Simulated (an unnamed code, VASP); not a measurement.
## One calculation of GaO4, two programs

INCAR

```
SYSTEM = GaO4
  PREC = Accurate
  ENCUT = 600
  EDIFF = 1E-6
  ISMEAR = 0
  SIGMA = 0.1
  LREAL = .FALSE.
  LASPH = .TRUE.
  NELM = 150
  ALGO = Normal
  ISIF = 3
  LWAVE = .FALSE.
  LCHARG = .FALSE.
  ISPIN = 2
  MAGMOM = 0 1.29 1.29 1.29 1.29
  LORBIT = 11
  GGA = PE
  IBRION = 2
  NSW = 100
  EDIFFG = -0.01
```

File KPOINTS:

```
Automatic mesh
0
G
  10 10 10
  0 0 0
```

POSCAR

```
GaO4
1.0
    3.9033194535      0.0000000000      0.0000000000
    0.0000000000      3.9033194535      0.0000000000
    0.0000000000      0.0000000000      3.9033194535
Ga O
1 4
Direct
    0.0000000000      0.0000000000      0.0000000000
    0.5000000000      0.5000000000      0.5000000000
    0.5000000000      0.0000000000      0.0000000000
    0.0000000000      0.5000000000      0.0000000000
    0.0000000000      0.0000000000      0.5000000000
```

Input for the unnamed code:

```yaml
crystal:
  lattice:
    - [3.9033194535, 0.0, 0.0]
    - [0.0, 3.9033194535, 0.0]
    - [0.0, 0.0, 3.9033194535]
  atoms:
    - { symbol: Ga, position: [0.0, 0.0, 0.0] }
    - { symbol: O, position: [0.5, 0.5, 0.5], spin: 1.29 }
    - { symbol: O, position: [0.5, 0.0, 0.0], spin: 1.29 }
    - { symbol: O, position: [0.0, 0.5, 0.0], spin: 1.29 }
    - { symbol: O, position: [0.0, 0.0, 0.5], spin: 1.29 }
basis:
  ecutwfc: 420
kpoints:
  mp_grid: { grid: [10, 10, 10] }
hamiltonian:
  xc: pbe
scf:
  occupations: { method: gaussian, width: 0.1 }
output:
  forces: true
  stress: true
  eigenvalues: true
  populations: true
  write_density: true
  write_potential: true
  elf: true
  volumetric_format: npy
magnetization:
  spin_polarized: true
relax:
  adjacent_minimum: "off"
  f_tol: 0.01
  max_steps: 80
  cell: { stress_tol: 0.05 }
```

Alike in both runs: task relaxation of cell and atoms; functional PBE; k mesh 10 × 10 × 10; occupations gaussian, width 0.1 eV; collinear spin.

|  | VASP | unnamed code |
| --- | --- | --- |
| version | VASP 6.6.1 | unnamed code |
| potentials or method | VASP PAW PBE potentials, release 64 (Ga_d, O) | scalar-relativistic, plane waves, PAW |
| plane-wave cutoff (eV) | 600 | 420 |
| valence electrons in the cell | 37 | 37 |

```tsv
	VASP	unnamed code	unnamed code less VASP
gap on the k mesh at the Fermi level, each at its own relaxed structure (eV)	none	none	-
net moment per atom (μB)	1.00	1.00	0.000
size of the moment on the site where the two differ most (μB)	1.64	1.94	+0.299
relaxed volume (Å³/atom)	11.87	11.87	-0.005
relaxed length of the cell vector where the two differ most in proportion (Å)	3.901	3.901	-0.0005
```

Site moments also hang on the region over which each program counts them. A gap of «none» marks a metal or a gap that the smearing closes.

Run times:

|  | unnamed code | VASP |
| --- | --- | --- |
| wall time | 42 s | not given |
| run on | 1 thread | 1 core |
| processor | Arm Neoverse V2 | AMD EPYC 7R43 (Zen 3) |
| launch command | `dft run input.yaml --threads 1 --pin off --max-ram 2560MiB --backend cpu --events-out ev --progress --plain --runs-dir out` | `mpirun -np 1 vasp_std > vasp.out` |

Each time is that of a single run on a shared host, so it is rough. The unnamed code's time covers its whole relaxation, of 4 steps. The unnamed code was a development build. These times show the scale of the cost.
